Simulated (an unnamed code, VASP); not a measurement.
## Si: VASP beside the unnamed code

```
Si
1.0
     0.00000    2.72185    2.72185
     2.72185    0.00000    2.72185
     2.72185    2.72185    0.00000
Si
2
Cartesian
  0.0000 0.0000 0.0000
  1.3609 1.3609 1.3609
```

Alike in both runs: task single point; functional PBEsol; k mesh 6 × 6 × 6; occupations gaussian, width 0.1 eV; no spin polarisation.

```csv
,VASP,unnamed code
version,VASP 6.6.1,unnamed code
potentials or method,"VASP PAW PBE potentials, release 64 (Si)","scalar-relativistic, plane waves, PAW"
plane-wave cutoff (eV),500,420
valence electrons in the cell,8,8
```

|  | VASP | unnamed code | unnamed code less VASP |
| --- | --- | --- | --- |
| gap on the k mesh at the Fermi level (eV) | 0.60 | 0.60 | +0.005 |
| least direct gap on the mesh (eV) | 2.51 | 2.51 | +0.003 |
| pressure (GPa) | -0.3 | -0.4 | -0.11 |

VASP's potentials were made for PBE, not for PBEsol. With one functional, cell and mesh, what is left measures potentials, basis and numerics.

Time and hardware:

- unnamed code: 2.5 s of wall time on 4 threads of an Intel Xeon at 2.5 GHz (Skylake/Cascade Lake), started by `dft run input.yaml --threads 4 --pin off --max-ram 8192MiB --backend cpu --events-out ev --progress --plain --runs-dir out`.

Each time is that of a single run on a host shared with other jobs, which can slow it. A run may also have computed things that aren't shown. The unnamed code was a development build. These times show the scale of the cost.
